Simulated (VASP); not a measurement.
Set up this calculation in VASP 6.6.1, as the native input.

| Item | Value |
| --- | --- |
| Task | single point |
| Functional | PBE |
| Potentials or basis | VASP PAW PBE potentials, release 64 (Mo_sv, S) |
| Cutoff | 520 eV |
| k mesh | 12 × 12 × 1 |
| Occupations | gaussian, width 0.01 eV |
| Spin | no spin polarisation |
| Dipole correction | yes |
| Further INCAR settings | ALGO = Normal; EDIFF = 1e-06; NBANDS = 35 |

The structure of MoS2 lies in POSCAR:

```
MoS2
1.0
    3.1724071981      0.0000000000      0.0000000000
   -1.5862035991      2.7473852247      0.0000000000
    0.0000000000      0.0000000000     43.3800358432
Mo S
2 4
Direct
    0.3333333333      0.6666666667      0.2508844385
    0.6666666667      0.3333333333      0.3945737650
    0.6666666667      0.3333333333      0.2867569970
    0.6666666667      0.3333333333      0.2150308747
    0.3333333333      0.6666666667      0.4304273288
    0.3333333333      0.6666666667      0.3587012064
```

These files were run (other wordings do the same):

INCAR

```
SYSTEM = MoS2
PREC     = Accurate       ! precision mode
ENCUT    = 520            ! plane-wave cutoff, eV
EDIFF    = 1E-6           ! SCF threshold, eV
ISMEAR   = 0              ! smearing method
SIGMA    = 0.01           ! smearing width, eV
LREAL    = .False.        ! projectors in reciprocal space
LASPH    = .True.         ! aspherical terms in the spheres
NELM     = 100            ! most SCF steps
ALGO     = Normal         ! electronic algorithm
ISIF     = 2              ! what is computed and relaxed
LWAVE    = .False.        ! write WAVECAR
LCHARG   = .False.        ! write CHGCAR
LDIPOL   = .True.       
IDIPOL   = 3            
DIPOL    = 0.5 0.5 0.323
GGA      = PE             ! functional
NBANDS   = 35             ! bands
```

KPOINTS

```
Automatic mesh
0
Gamma
  12 12 1
  0 0 0
```

Potentials or basis: VASP PAW PBE potentials, release 64 (Mo_sv, S).

Command:

```console
$ cat potpaw_PBE.64/Mo_sv/POTCAR potpaw_PBE.64/S/POTCAR > POTCAR
$ mpirun -np 1 vasp_std > vasp.out
```

Results of the run:

* Largest force: 0.201 eV/Å
* Band gap on the k mesh: 1.25 eV, indirect (least direct gap 1.67 eV)

Wall time 3.8 min on 1 thread of Intel(R) Xeon(R) 6975P-C (Granite Rapids), with other jobs on the host, peak memory 0.56 GiB.
